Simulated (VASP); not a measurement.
A run of VASP 6.6.1:

The input INCAR:

```
SYSTEM = TiSi2
  ALGO = Normal
  EDIFF = 1E-6
  ENCUT = 520
  GGA = PE
  ISIF = 2
  ISMEAR = -1
  LASPH = .True.
  LCHARG = .True.
  LELF = .True.
  LREAL = .False.
  LVHAR = .True.
  LWAVE = .False.
  NBANDS = 29
  NELM = 80
  PREC = Accurate
  SIGMA = 0.08
```

KPOINTS

```
k-points
0
Gamma
  8 8 8
  0 0 0
```

POSCAR

```
TiSi2
1.0
    0.0000000000      4.1591800000      4.2615000000
    2.4103650000      0.0000000000      4.2615000000
    2.4103650000      4.1591800000      0.0000000000
Ti Si
2 4
Direct
    0.7500000000      0.7500000000      0.7500000000
    0.5000000000      0.5000000000      0.5000000000
    0.0830000000      0.4170000000      0.0830000000
    0.4170000000      0.0830000000      0.4170000000
    0.1670000000      0.8330000000      0.1670000000
    0.8330000000      0.1670000000      0.8330000000
```

Potentials or basis: VASP PAW PBE potentials, release 64 (Ti_sv, Si).

The run is started by

```bash
$ cat potpaw_PBE.64/Ti_sv/POTCAR potpaw_PBE.64/Si/POTCAR > POTCAR
$ mpirun -np 1 vasp_std > vasp.out
```

Hardware: 1 thread of Intel(R) Xeon(R) Platinum 8488C (Sapphire Rapids), on a shared host.

How long does it take, and how much memory?

Run time: 5.6 min on 1 thread of Intel(R) Xeon(R) Platinum 8488C (Sapphire Rapids), on a shared host, peak memory 0.36 GiB. Counts: scf iterations 14, k points 95.
